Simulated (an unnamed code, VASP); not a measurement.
# Al2BP3 in VASP and in the unnamed code

```
Al B P
1.0
     3.70394   -0.01081   -0.05336
    -1.86133    3.13701    0.02367
    -0.27020   -0.01760   18.08614
Al B P
4 2 6
Direct
  0.37675 0.70215 0.01385
  0.32941 0.69227 0.34413
  0.31502 0.64942 0.65965
  0.68249 0.34089 0.83277
  0.62209 0.33724 0.16918
  0.70208 0.35910 0.50330
  0.31226 0.62330 0.14070
  0.35671 0.66752 0.46455
  0.29828 0.64823 0.78176
  0.64994 0.33085 0.28324
  0.68682 0.31395 0.60121
  0.66814 0.33508 0.95566
```

Change from the starting cell: cell x1, atoms moved at random (sigma 0.1 Å) and cell strained at random (1.5 %), then relaxed without symmetry.

Alike in both runs: task relaxation of cell and atoms; functional PBE; k mesh 6 × 6 × 1; occupations gaussian, width 0.1 eV; no spin polarisation.

|  | VASP | unnamed code |
| --- | --- | --- |
| version | VASP 6.6.1 | unnamed code |
| potentials or method | VASP PAW PBE potentials, release 64 (Al, B, P) | scalar-relativistic, plane waves, PAW |
| plane-wave cutoff (eV) | 600 | 420 |
| valence electrons in the cell | 48 | 48 |

|  | VASP | unnamed code | unnamed code less VASP |
| --- | --- | --- | --- |
| gap on the k mesh at the Fermi level, each at its own relaxed structure (eV) | 0.93 | 0.92 | -0.004 |
| relaxed volume (Å³/atom) | 17.80 | 17.82 | +0.015 |
| relaxed length of the cell vector where the two differ most in proportion (Å) | 18.480 | 18.493 | +0.0132 |

Run times:

|  | VASP | unnamed code |
| --- | --- | --- |
| wall time | not given | 168 s |
| run on | 1 core | 1 thread |
| processor | Intel Xeon Platinum 8488C (Sapphire Rapids) | Intel Xeon at 2.5 GHz (Skylake/Cascade Lake) |
| launch command | `mpirun -np 1 vasp_std > vasp.out` | `dft run input.yaml --threads 1 --pin off --max-ram 2560MiB --backend cpu --events-out ev --progress --plain --runs-dir out` |

Each run was timed once on a host shared with other jobs, which can slow it. The unnamed code's time covers its whole relaxation, of 5 steps. The unnamed code was a development build. These times show the scale of the cost.
